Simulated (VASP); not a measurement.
LiHF2, 4 atoms in the cell. The structure is trigonal, space group R-3m (No. 166). Conventional cell: a = 2.935 Å, b = 2.935 Å, c = 13.093 Å, α = 90.00°, β = 90.00°, γ = 120.00°. Within 2.6 Å of Li (site symmetry -3m) lie 6 F at 1.99 Å. Within 1.5 Å of H (site symmetry -3m) lie 2 F at 1.13 Å. Within 1.5 Å of F (site symmetry 3m) lie 1 H at 1.13 Å. 

- Program: VASP 6.6.1
- Task: G0W0 quasiparticle levels
- Functional: LDA
- Potentials or basis: VASP PAW LDA potentials, release 64 (Li_GW, H_GW, F_GW)
- Cutoff: 500 eV
- k mesh: 6 × 6 × 6
- Occupations: gaussian, width 0.01 eV
- Spin: no spin polarisation
- Dipole correction: no
- GW scheme: G0W0
- GW iterations: 1
- Cutoff of the response function: 140
- Frequency points: 96
- Empty bands: 122
- Further INCAR settings: ALGO = EVGW0; EDIFF = 1e-08; NBANDS = 130

Potentials or basis: VASP PAW LDA potentials, release 64 (Li_GW, H_GW, F_GW).

Run with:

```sh
$ cat potpaw_LDA.64/Li_GW/POTCAR potpaw_LDA.64/H_GW/POTCAR potpaw_LDA.64/F_GW/POTCAR > POTCAR
$ cp INCAR.step1 INCAR
$ mpirun -np 1 vasp_std > vasp.out
$ cp INCAR.step2 INCAR
$ mpirun -np 1 vasp_std > vasp.out
$ cp INCAR.step3 INCAR
$ mpirun -np 1 vasp_std > vasp.out
```

Hardware: 1 thread of Intel(R) Xeon(R) Platinum 8488C (Sapphire Rapids) (shared host).

Estimate the wall time of this run.

Wall time 36 min on 1 thread of Intel(R) Xeon(R) Platinum 8488C (Sapphire Rapids), with other jobs on the host, peak memory 0.85 GiB. Counts: k points 32.
